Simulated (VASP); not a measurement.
A run of VASP 6.6.1 is set up as follows.

The input INCAR:

```
SYSTEM = GaN
PREC = Accurate ; ENCUT = 520
EDIFF = 1E-6 ; ISMEAR = 0
SIGMA = 0.05 ; LREAL = .FALSE.
LASPH = .TRUE. ; NELM = 100
ALGO = Normal ; ISIF = 2
LWAVE = .FALSE. ; LCHARG = .FALSE.
GGA = PE ; NBANDS = 16
```

KPOINTS

```
regular mesh
0
G
  10 10 10
  0 0 0
```

Contents of POSCAR:

```
GaN
1.0
    0.0000000000      2.2535006075      2.2535006075
    2.2535006075      0.0000000000      2.2535006075
    2.2535006075      2.2535006075      0.0000000000
Ga N
1 1
Direct
   -0.0332815530     -0.0332815530     -0.0608528943
    0.7500000000      0.7500000000      0.7500000000
```

Potentials or basis: VASP PAW PBE potentials, release 64 (Ga_d, N).

Run with:

```console
$ cat potpaw_PBE.64/Ga_d/POTCAR potpaw_PBE.64/N/POTCAR > POTCAR
$ mpirun -np 1 vasp_std > vasp.out
```

Task: Estimate the band gap on the k mesh.

Result: 1.44 eV, direct.

Task: Predict the largest force.

Result: 9.202 eV/Å.

Task: What does it give for the pressure?

Result: 23.5 GPa.

Stress tensor (GPa, compression positive):
```
22.07 25.52 27.18
25.52 22.07 27.18
27.18 27.18 26.46
```

Caveat: the cell differs from its parent crystal (atom 1 (Ga) moved by (-0.300, -0.150) A along [1 1 0] and z); forces of over 1 eV/Å act on the atoms, so gaps and moduli don't describe the material at rest.

Time and hardware: the PBE single point behind this (2 atoms in its input) needed 1.9 min of wall time on one MPI rank of Intel Xeon 8259CL. The host was shared, so the time is rough.
